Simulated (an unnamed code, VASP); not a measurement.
**Two plane-wave programs on Au**

File INCAR:

```
SYSTEM = Au
PREC = Accurate
ENCUT = 520
EDIFF = 1E-6
ISMEAR = 0
SIGMA = 0.1
LREAL = .False.
LASPH = .True.
NELM = 80
ALGO = Normal
ISIF = 2
LWAVE = .False.
LCHARG = .True.
LELF = .True.
LVHAR = .True.
NBANDS = 12
```

Contents of KPOINTS:

```
regular mesh
0
Gamma
  8 8 8
  0 0 0
```

File POSCAR:

```
Au
1.0
    0.0000000000      2.0585000000      2.0585000000
    2.0585000000      0.0000000000      2.0585000000
    2.0585000000      2.0585000000      0.0000000000
Au
1
Direct
    0.0000000000      0.0000000000      0.0000000000
```

Input for the unnamed code:

```yaml
crystal:
  lattice:
    - [0.0, 2.0585, 2.0585]
    - [2.0585, 0.0, 2.0585]
    - [2.0585, 2.0585, 0.0]
  atoms:
    - { symbol: Au, position: [0.0, 0.0, 0.0] }
basis:
  ecutwfc: 420
kpoints:
  mp_grid: { grid: [8, 8, 8] }
hamiltonian:
  xc: lda
  pseudopotentials: { kind: paw, paw: { folder: soft_1 } }
scf:
  occupations: { method: gaussian, width: 0.1 }
output:
  forces: true
  stress: true
  eigenvalues: true
```

Alike in both runs: task single point; functional LDA; k mesh 8 × 8 × 8; occupations gaussian, width 0.1 eV; no spin polarisation.

|  | VASP | unnamed code |
| --- | --- | --- |
| version | VASP 6.6.1 | unnamed code |
| potentials or method | VASP PAW LDA potentials, release 64 (Au), cutoff 520 eV | scalar-relativistic, plane waves, PAW |
| valence electrons in the cell | 11 | 19 |

VASP gave:

```
gap on the k mesh at the Fermi level (eV) : none
pressure (GPa)                            : -7.3
```

Problem. Which values does the unnamed code return?

Solution. gap on the k mesh at the Fermi level (eV): none; pressure (GPa): -7.7.

LDA's correlation is that of Perdew and Zunger in VASP and of Perdew and Wang (1992) in the unnamed code. A gap of «none» marks a metal or a gap that the smearing closes. VASP's potentials hold 11 valence electrons a cell and the unnamed code's 19, so a difference there can come from the potentials and not from the codes.

Spin-orbit coupling is off throughout.

How long it took:

- unnamed code: 0.37 s of wall time on 4 threads of an Arm Neoverse V1, started by `dft run input.yaml --threads 4 --pin off --max-ram 10240MiB --backend cpu --events-out ev --progress --plain --runs-dir out`.

Each run was timed once on a host shared with other jobs, which can slow it. A run may also have computed things that aren't shown. The unnamed code was a development build. These times show the scale of the cost.
